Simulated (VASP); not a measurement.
# PbF2 (I4/mmm) in VASP: notebook, part 2 of 2

VASP 6.6.1. Earlier steps stand in the parts before.

## 3. Single point, PBE+D3(BJ) (strain +0.015 along x and y, +0.030 along z)

Contents of INCAR:

```
PREC     = Accurate       # precision mode
ENCUT    = 520            # plane-wave cutoff, eV
EDIFF    = 1E-6           # SCF threshold, eV
ISMEAR   = 0              # smearing method
SIGMA    = 0.05           # smearing width, eV
LREAL    = False          # projectors in reciprocal space
LASPH    = True           # aspherical terms in the spheres
NELM     = 60             # most SCF steps
ALGO     = Normal         # electronic algorithm
ISIF     = 2              # what is computed and relaxed
LWAVE    = False          # write WAVECAR
LCHARG   = True           # write CHGCAR
GGA      = PE             # functional
IVDW     = 12             # dispersion correction
LELF     = True           # ELF
LVHAR    = True         
NBANDS   = 21             # bands
```

Contents of KPOINTS:

```
Automatic mesh
0
Gamma
  8 8 8
```

Contents of POSCAR:

```
PbF2
1.0
    0.0000000000      3.0143977500      3.0589455000
    3.0143977500      0.0000000000      3.0589455000
    3.0143977500      3.0143977500      0.0000000000
Pb F
1 2
Direct
    0.0000000000      0.0000000000      0.0000000000
    0.2500000000      0.2500000000      0.2500000000
    0.7500000000      0.7500000000      0.7500000000
```

Potentials or basis: VASP PAW PBE potentials, release 64 (Pb_d, F).

The run is started by

```
cat potpaw_PBE.64/Pb_d/POTCAR potpaw_PBE.64/F/POTCAR > POTCAR
mpirun -np 1 vasp_std > vasp.out
```

OUTCAR:

```text
PREC = Accurate
   ENCUT = 520
   EDIFF = 1E-6
   ISMEAR = 0
   LREAL = False
   LASPH = True
   NELM = 60
   ISIF = 2
   GGA = PE
   IVDW = 12
 IVDW          = 12

 ion  position               nearest neighbor table
   1  0.000  0.000  0.000-   3 2.62   2 2.62   3 2.62   2 2.62   3 2.62   3 2.62   2 2.62   2 2.62

   2  0.250  0.250  0.250-   1 2.62   1 2.62   1 2.62   1 2.62
   3  0.750  0.750  0.750-   1 2.62   1 2.62   1 2.62   1 2.62

  LATTYP: Found a body centered tetragonal cell.
 ALAT       =     4.2630021804
 C/A-ratio  =     1.4351132702

  Lattice vectors:

 A1 = (  -3.0143977500,   0.0000000000,   3.0589455000)
 A2 = (   3.0143977500,   0.0000000000,   3.0589455000)
 A3 = (   0.0000000000,   3.0143977500,  -3.0589455000)

Analysis of symmetry for initial positions (statically):
=====================================================================
 Subroutine PRICEL returns:
 Original cell was already a primitive cell.

 Routine SETGRP: Setting up the symmetry group for a
 body centered tetragonal supercell.

 Subroutine GETGRP returns: Found 16 space group operations
 (whereof 16 operations were pure point group operations)
 out of a pool of 16 trial point group operations.

The static configuration has the point symmetry D_4h.

Analysis of symmetry for dynamics (positions and initial velocities):
=====================================================================
 Subroutine PRICEL returns:
 Original cell was already a primitive cell.

 Routine SETGRP: Setting up the symmetry group for a
 body centered tetragonal supercell.

 Subroutine GETGRP returns: Found 16 space group operations
 (whereof 16 operations were pure point group operations)
 out of a pool of 16 trial point group operations.

The dynamic configuration has the point symmetry D_4h.

 Subroutine INISYM returns: Found 16 space group operations
 (whereof 16 operations are pure point group operations),
 and found     1 'primitive' translations

----------------------------------------------------------------------------------------

                                     Primitive cell

  volume of cell :      55.5908

  direct lattice vectors                    reciprocal lattice vectors
     0.000000000  3.014397750  3.058945500    -0.165870612  0.165870612  0.163455021
     3.014397750  0.000000000  3.058945500     0.165870612 -0.165870612  0.163455021
     3.014397750  3.014397750  0.000000000     0.165870612  0.165870612 -0.163455021

  length of vectors
     4.294617721  4.294617721  4.263002180     0.285908488  0.285908488  0.285908488

  position of ions in fractional coordinates (direct lattice)
     0.000000000  0.000000000  0.000000000
     0.250000000  0.250000000  0.250000000
     0.750000000  0.750000000  0.750000000

  ion indices of the primitive-cell ions
   primitive index   ion index
                 1           1
                 2           2
                 3           3

----------------------------------------------------------------------------------------

 KPOINTS: Automatic mesh

Automatic generation of k-mesh.
 Grid dimensions read from file:
 generate k-points for:    8    8    8

 Generating k-lattice:

  Cartesian coordinates                     Fractional coordinates (reciprocal lattice)
    -0.020733827  0.020733827  0.020431878     0.125000000  0.000000000  0.000000000
     0.020733827 -0.020733827  0.020431878     0.000000000  0.125000000  0.000000000
     0.020733827  0.020733827 -0.020431878     0.000000000  0.000000000  0.125000000

  Length of vectors
     0.035738561  0.035738561  0.035738561

  Shift w.r.t. Gamma in fractional coordinates (k-lattice)
     0.000000000  0.000000000  0.000000000

 Subroutine IBZKPT returns following result:
 ===========================================

 Found     59 irreducible k-points:

 Following reciprocal coordinates:
            Coordinates               Weight
  0.000000  0.000000  0.000000      1.000000
  0.125000  0.000000  0.000000      8.000000
  0.250000  0.000000  0.000000      8.000000
  0.375000  0.000000  0.000000      8.000000
  0.500000  0.000000  0.000000      4.000000
  0.125000  0.125000  0.000000      2.000000
[... 16 lines left out ...]
  0.250000  0.000000  0.125000     16.000000
  0.375000  0.000000  0.125000     16.000000
 [... further k-points ...]
   k-points           NKPTS =     59   k-points in BZ     NKDIM =     59   number of bands    NBANDS=     21
   number of dos      NEDOS =    301   number of ions     NIONS =      3
   total plane-waves  NPLWV =  32768
   dimension x,y,z NGX =    32 NGY =   32 NGZ =   32
   dimension x,y,z NGXF=    64 NGYF=   64 NGZF=   64
   ions per type =               1   2
   NGX,Y,Z   is equivalent  to a cutoff of  12.39, 12.39, 12.48 a.u.
   NGXF,Y,Z  is equivalent  to a cutoff of  24.77, 24.77, 24.96 a.u.
 SYSTEM =  unknown system
   PREC   = accura    normal or accurate (medium, high low for compatibility)
   ISTART =      0    job   : 0-new  1-cont  2-samecut
   ICHARG =      2    charge: 1-file 2-atom 10-const
   ISPIN  =      1    spin polarized calculation?
   LNONCOLLINEAR =      F non collinear calculations
   LSORBIT =      F    spin-orbit coupling
   LASPH  =      T    aspherical Exc in radial PAW
   ENCUT  =  520.0 eV  38.22 Ry    6.18 a.u.   7.99  7.99  7.93*2*pi/ulx,y,z
   NELM   =     60;   NELMIN=  2; NELMDL= -5     # of ELM steps
   EDIFF  = 0.1E-05   stopping-criterion for ELM
   LREAL  =      F    real-space projection
   EDIFFG = 0.1E-04   stopping-criterion for IOM
   NSW    =      0    number of steps for IOM
   IBRION =     -1    ionic relax: 0-MD 1-quasi-New 2-CG
   NFREE  =      0    steps in history (QN), initial steepest desc. (CG)
   ISIF   =      2    stress and relaxation
   ISYM   =      2    0-nonsym 1-usesym 2-fastsym
   POTIM  = 0.5000    time-step for ionic-motion
   TEBEG  =    0.0;   TEEND  =   0.0 temperature during run
   PSTRESS=    0.0 pullay stress
   NELECT =      28.0000    total number of electrons
   NUPDOWN=      -1.0000    fix difference up-down
   EMIN   =  10.00;   EMAX   =-10.00  energy-range for DOS
   EFERMI =   0.00;   METHOD = LEGACY
   ISMEAR =     0;   SIGMA  =   0.05  broadening in eV -4-tet -1-fermi 0-gaus
   EFERMI_NEDOS =   21; number of points for ismear=-14 and -15
   IALGO  =     38    algorithm
   IMIX   =      4    mixing-type and parameters
     AMIX     =   0.40;   BMIX     =  1.00
     AMIX_MAG =   1.60;   BMIX_MAG =  1.00
  volume/ion in A,a.u.               =      18.53       125.05
  Fermi-wavevector in a.u.,A,eV,Ry     =   1.302546  2.461456 23.084016  1.696627
  Thomas-Fermi vector in A             =   2.433607
   LORBIT       =      0    0 simple, 1 ext, 2 COOP (PROOUT), +10 PAW based schemes
   GGA     = PE    functional components
   LHFCALC =     F    Hartree Fock is set to
   AEXX    =    0.0000 exact exchange contribution
   IVDW    =    12    specifies the selected vdW correction
   LEPSILON=     F    determine dielectric tensor
   LRPA    =     F    only Hartree local field effects (RPA)
 non-spin polarized calculation
 Gauss-broadening in eV      SIGMA  =   0.05
  energy-cutoff  :      520.00
  volume of cell :       55.59
 maximum number of plane-waves:      1516
   NGX = 15   NGY = 15   NGZ = 15

 number of electron      28.0000025 magnetization

 Free energy of the ion-electron system (eV)
  ---------------------------------------------------
  ext. energy  EPLUGINS =         0.00000000
  ---------------------------------------------------
  free energy    TOTEN  =       -14.34145322 eV

  energy without entropy =      -14.34145322  energy(sigma->0) =      -14.34145322

 E-fermi :   1.3821     XC(G=0):  -9.0839

 val. band max:        1.1312077057   @ k =  -0.2500   0.5000   0.2500
 cond. band min:       5.5174047770   @ k =   0.5000   0.0000   0.5000
 fundamental gap:      4.3861970713
 Fermi energy:         1.3820796939

 k-point     1 :       0.0000    0.0000    0.0000
  band No.  band energies     occupation
      1     -19.4717      2.00000
      2     -18.9580      2.00000
      3     -13.2756      2.00000
      4     -13.2660      2.00000
      5     -13.2660      2.00000
      6     -13.2395      2.00000
[... 550 lines left out ...]
      5     -13.2227      2.00000
      6     -13.2158      2.00000
[... 13 lines left out ...]
     20      15.6193      0.00000
     21      16.5183      0.00000

 [... further k-points ...]

------------------------ aborting loop because EDIFF is reached ----------------------------------------

 Edisp (eV)   -0.43201

 E8    (eV) :    -0.1866

  FORCE on cell =-STRESS in cart. coord.  units (eV):
  Direction    XX          YY          ZZ          XY          YZ          ZX
  --------------------------------------------------------------------------------------
  -------------------------------------------------------------------------------------
  Total      -1.00480    -1.00480    -1.28071     0.00000    -0.00000    -0.00000
  in kB     -28.95931   -28.95931   -36.91110     0.00000    -0.00000    -0.00000
  external pressure =      -31.61 kB  Pullay stress =        0.00 kB

 VOLUME and BASIS-vectors are now :
 -----------------------------------------------------------------------------
  energy-cutoff  :      520.00
  volume of cell :       55.59
      direct lattice vectors                 reciprocal lattice vectors
     0.000000000  3.014397750  3.058945500    -0.165870612  0.165870612  0.163455021
     3.014397750  0.000000000  3.058945500     0.165870612 -0.165870612  0.163455021
     3.014397750  3.014397750  0.000000000     0.165870612  0.165870612 -0.163455021

 POSITION                                       TOTAL-FORCE (eV/Angst)
 -----------------------------------------------------------------------------------
      0.00000      0.00000      0.00000        -0.000000      0.000000     -0.000000
      1.50720      1.50720      1.52947         0.000000     -0.000000      0.000000
      4.52160      4.52160      4.58842         0.000000     -0.000000     -0.000000
 -----------------------------------------------------------------------------------
    total drift:                                0.000000     -0.000000      0.000000

  FREE ENERGIE OF THE ION-ELECTRON SYSTEM (eV)
  ---------------------------------------------------
  free  energy   TOTEN  =       -14.7734621321 eV

  energy  without entropy=      -14.7734621321  energy(sigma->0) =      -14.77346213
```

It took 22 s on 1 thread of Intel Xeon 6975P-C (Granite Rapids), shared host; peak memory 0.21 GiB.

Results:

| Quantity | Value |
| --- | --- |
| Free energy | -14.7735 eV |
| Pressure | -3.2 GPa |
| Band gap on the k mesh | 4.39 eV (least direct gap 4.53 eV) |
| Dispersion energy per atom | -0.144 eV |

Stress tensor (GPa, compression positive):
```
-2.90  0.00  0.00
 0.00 -2.90  0.00
 0.00  0.00 -3.69
```

Caveat: the cell differs from its parent crystal (strain +0.015 along x and y, +0.030 along z); the cell stands under tension; spin-orbit coupling is left out, which moves the levels of the heavy elements. A k mesh can miss the band edges.

## 4. Single point, PBE+D3(BJ) (strain +0.030 along x and y, +0.015 along z)

Contents of INCAR:

```
SYSTEM = PbF2
ALGO = Normal
EDIFF = 1E-7
ENCUT = 520
GGA = PE
ISIF = 2
ISMEAR = 0
IVDW = 12
LASPH = .TRUE.
LCHARG = .TRUE.
LELF = .TRUE.
LREAL = .FALSE.
LVHAR = .TRUE.
LWAVE = .FALSE.
NBANDS = 21
NELM = 100
PREC = Accurate
SIGMA = 0.05
```

Contents of KPOINTS:

```
k-points
0
G
  8 8 8
  0 0 0
```

Contents of POSCAR:

```
PbF2
1.0
    0.0000000000      3.0589455000      3.0143977500
    3.0589455000      0.0000000000      3.0143977500
    3.0589455000      3.0589455000      0.0000000000
Pb F
1 2
Direct
    0.0000000000      0.0000000000      0.0000000000
    0.2500000000      0.2500000000      0.2500000000
    0.7500000000      0.7500000000      0.7500000000
```

Potentials or basis: VASP PAW PBE potentials, release 64 (Pb_d, F).

The run is started by

```
cat potpaw_PBE.64/Pb_d/POTCAR potpaw_PBE.64/F/POTCAR > POTCAR
mpirun -np 1 vasp_std > vasp.out
```

OUTCAR:

```text
SYSTEM = PbF2
   EDIFF = 1E-7
   ENCUT = 520
   GGA = PE
   ISIF = 2
   ISMEAR = 0
   IVDW = 12
   LASPH = .TRUE.
   LREAL = .FALSE.
   NELM = 100
   PREC = Accurate
 IVDW          = 12

 ion  position               nearest neighbor table
   1  0.000  0.000  0.000-   3 2.64   3 2.64   2 2.64   2 2.64   3 2.64   2 2.64   3 2.64   2 2.64

   2  0.250  0.250  0.250-   1 2.64   1 2.64   1 2.64   1 2.64
   3  0.750  0.750  0.750-   1 2.64   1 2.64   1 2.64   1 2.64

  LATTYP: Found a body centered tetragonal cell.
 ALAT       =     4.3260022127
 C/A-ratio  =     1.3936182192

  Lattice vectors:

 A1 = (   0.0000000000,  -3.0589455000,  -3.0143977500)
 A2 = (   0.0000000000,   3.0589455000,  -3.0143977500)
 A3 = (   3.0589455000,   0.0000000000,   3.0143977500)

Analysis of symmetry for initial positions (statically):
=====================================================================
 Subroutine PRICEL returns:
 Original cell was already a primitive cell.

 Routine SETGRP: Setting up the symmetry group for a
 body centered tetragonal supercell.

[... 165 lines left out ...]

  energy without entropy =      -14.33050220  energy(sigma->0) =      -14.33050220

 E-fermi :   1.1852     XC(G=0):  -9.0131

 val. band max:        0.9833076531   @ k =  -0.2500   0.2500   0.5000
 cond. band min:       5.3417959505   @ k =   0.5000   0.5000   0.0000
 fundamental gap:      4.3584882974
 Fermi energy:         1.1852270969

 k-point     1 :       0.0000    0.0000    0.0000
  band No.  band energies     occupation
      1     -19.5290      2.00000
      2     -19.0367      2.00000
      3     -13.4303      2.00000
      4     -13.4303      2.00000
      5     -13.4212      2.00000
      6     -13.4019      2.00000
[... 565 lines left out ...]
     20      15.3274      0.00000
     21      16.2956      0.00000

 [... further k-points ...]

------------------------ aborting loop because EDIFF is reached ----------------------------------------

 Edisp (eV)   -0.42632

 E8    (eV) :    -0.1843

  FORCE on cell =-STRESS in cart. coord.  units (eV):
  Direction    XX          YY          ZZ          XY          YZ          ZX
  --------------------------------------------------------------------------------------
  -------------------------------------------------------------------------------------
  Total      -1.44176    -1.44176    -1.16416     0.00000    -0.00000    -0.00000
  in kB     -40.94782   -40.94782   -33.06362     0.00000    -0.00000    -0.00000
  external pressure =      -38.32 kB  Pullay stress =        0.00 kB

 VOLUME and BASIS-vectors are now :
 -----------------------------------------------------------------------------
  energy-cutoff  :      520.00
  volume of cell :       56.41
      direct lattice vectors                 reciprocal lattice vectors
     0.000000000  3.058945500  3.014397750    -0.163455021  0.163455021  0.165870612
     3.058945500  0.000000000  3.014397750     0.163455021 -0.163455021  0.165870612
     3.058945500  3.058945500  0.000000000     0.163455021  0.163455021 -0.165870612

 POSITION                                       TOTAL-FORCE (eV/Angst)
 -----------------------------------------------------------------------------------
      0.00000      0.00000      0.00000        -0.000000     -0.000000      0.000000
      1.52947      1.52947      1.50720         0.000000      0.000000      0.000000
      4.58842      4.58842      4.52160        -0.000000     -0.000000     -0.000000
 -----------------------------------------------------------------------------------
    total drift:                                0.000000     -0.000000      0.000000

  FREE ENERGIE OF THE ION-ELECTRON SYSTEM (eV)
  ---------------------------------------------------
  free  energy   TOTEN  =       -14.7568224764 eV

  energy  without entropy=      -14.7568224764  energy(sigma->0) =      -14.75682248
```

It took 24 s on 1 thread of Intel Xeon 6975P-C (Granite Rapids), shared host; peak memory 0.22 GiB.

Results:

| Property | Result |
| --- | --- |
| Free energy | -14.7568 eV |
| Pressure | -3.8 GPa |
| Band gap on the k mesh | 4.36 eV (least direct gap 4.54 eV) |
| Dispersion energy per atom | -0.142 eV |

Stress tensor (GPa, compression positive):
```
-4.09  0.00  0.00
 0.00 -4.09  0.00
 0.00  0.00 -3.31
```

Caveat: the cell differs from its parent crystal (strain +0.030 along x and y, +0.015 along z); the cell stands under tension; spin-orbit coupling is left out, which moves the levels of the heavy elements. A k mesh can miss the band edges.

## 5. The runs side by side

| cell | gap on the mesh (eV) | pressure (GPa) |
| --- | --- | --- |
| a = 4.232, b = 4.232, c = 4.263 Å, angles 59.8, 59.8, 60.5°, 3 atoms | 4.36 | -1.4 |
| a = 4.295, b = 4.295, c = 4.263 Å, angles 60.2, 60.2, 59.5°, 3 atoms | 4.39 | -3.2 |
| a = 4.295, b = 4.295, c = 4.326 Å, angles 59.8, 59.8, 60.5°, 3 atoms | 4.36 | -3.8 |

Alike in all rows: task single point; level PBE+D3(BJ); potentials or basis VASP PAW PBE potentials, release 64 (Pb_d, F); no spin polarisation; k mesh 8 × 8 × 8; cutoff (eV) 520; smearing gaussian 0.05 eV.

Caveats: spin-orbit coupling is left out, which moves the levels of the heavy elements; the cell stands under tension (at least some runs).

Absolute energies hang on the potentials; compare differences alone.
